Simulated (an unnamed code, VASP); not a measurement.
**Two plane-wave programs on Zn2CdS3**

```xyz
6
Lattice="3.8824 0.0000 0.0000 -1.9412 3.3623 0.0000 0.0000 0.0000 9.5100" Properties=species:S:1:pos:R:3 pbc="T T T"
Zn    0.0000    0.0000    0.0000
Zn    0.0000    2.2415    6.3400
Cd    1.9412    1.1208    3.1700
S     0.0000    0.0000    7.1325
S     0.0000    2.2415    3.9625
S     1.9412    1.1208    0.7925
```

Alike in both runs: task relaxation of cell and atoms; functional PBE; k mesh 6 × 6 × 2; occupations gaussian, width 0.1 eV; no spin polarisation.

|  | VASP | unnamed code |
| --- | --- | --- |
| version | VASP 6.6.1 | unnamed code |
| potentials or method | VASP PAW PBE potentials, release 64 (Zn, Cd, S) | scalar-relativistic, plane waves, PAW |
| plane-wave cutoff (eV) | 600 | 420 |
| valence electrons in the cell | 54 | 62 |

|  | VASP | unnamed code | unnamed code less VASP |
| --- | --- | --- | --- |
| gap on the k mesh at the Fermi level, each at its own relaxed structure (eV) | 1.40 | 1.42 | +0.015 |
| relaxed volume (Å³/atom) | 22.07 | 22.02 | -0.053 |
| relaxed length of the cell vector where the two differ most in proportion (Å) | 3.957 | 3.953 | -0.0047 |

VASP's potentials hold 54 valence electrons a cell and the unnamed code's 62, so a difference there can come from the potentials and not from the codes.

How long it took:

- unnamed code: 34 s of wall time on 1 thread of an Arm Neoverse V2, started by `dft run input.yaml --threads 1 --pin off --max-ram 2560MiB --backend cpu --events-out ev --progress --plain --runs-dir out`.

Each time is that of a single run on a host shared with other jobs, which can slow it. The unnamed code's time covers its whole relaxation, of 5 steps. The unnamed code was a development build.
